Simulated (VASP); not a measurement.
Crystal: GeS.

```
Ge S
1.0
    10.48100    0.00000    0.00000
     0.00000    3.64600    0.00000
     0.00000    0.00000    4.29900
Ge S
4 4
Direct
  0.12210 0.25000 0.12770
  0.37790 0.75000 0.62770
  0.62210 0.25000 0.37230
  0.87790 0.75000 0.87230
  0.84950 0.25000 0.50230
  0.65050 0.75000 0.00230
  0.34950 0.25000 0.99770
  0.15050 0.75000 0.49770
```

| Quantity | Value |
| --- | --- |
| Program | VASP 6.6.1 |
| Task | relaxation of cell and atoms |
| Functional | LDA |
| Potentials or basis | VASP PAW LDA potentials, release 64 (Ge_d, S) |
| Cutoff | 500 eV |
| k mesh | 4 × 8 × 6 |
| Occupations | fermi-dirac, width 0.02 eV |
| Spin | no spin polarisation |

At the start: pressure -2.7 GPa; volume 20.54 Å³/atom.

Q: Where does the relaxation end?

A: Over 14 steps the energy falls by 14.5 meV/atom and the volume is 18.97 Å³/atom (-7.6 %); space group Pnma (No. 62, to 0.1 Å) before and after.

The path:
```csv
step,energy change (eV),largest force (eV/Å),pressure (GPa),volume (Å³)
1,0.0000,0.0326,-2.68,164.28
2,-0.0508,0.3550,0.76,156.24
3,-0.0551,0.2704,0.00,157.92
4,-0.0750,0.1990,-0.03,156.55
5,-0.0996,0.0913,0.20,152.50
6,-0.1109,0.0579,-0.18,152.36
7,-0.1124,0.0779,-0.37,152.28
8,-0.1139,0.0489,0.49,150.56
9,-0.1155,0.0278,0.14,151.28
10,-0.1158,0.0155,-0.05,151.67
11,-0.1158,0.0150,-0.01,151.56
12,-0.1160,0.0108,0.01,151.57
13,-0.1161,0.0145,0.06,151.60
14,-0.1162,0.0085,-0.03,151.76
```

Final structure:
```
CELL_PARAMETERS angstrom
10.18183 0.00000 0.00000
0.00000 3.64159 0.00000
0.00000 0.00000 4.09301
ATOMIC_POSITIONS crystal
Ge 0.11800 0.25000 0.11971
Ge 0.38200 0.75000 0.61971
Ge 0.61800 0.25000 0.38029
Ge 0.88200 0.75000 0.88030
S 0.85284 0.25000 0.49304
S 0.64716 0.75000 0.99304
S 0.35284 0.25000 0.00696
S 0.14716 0.75000 0.50696
```

Time and hardware: the LDA cell relaxation behind this (8 atoms in its input) needed 72 min of wall time on one MPI rank of virtual AMD Turin. The command was `mpirun -np 1 vasp_std > vasp.out`. The host was shared with other jobs, which can slow a run.
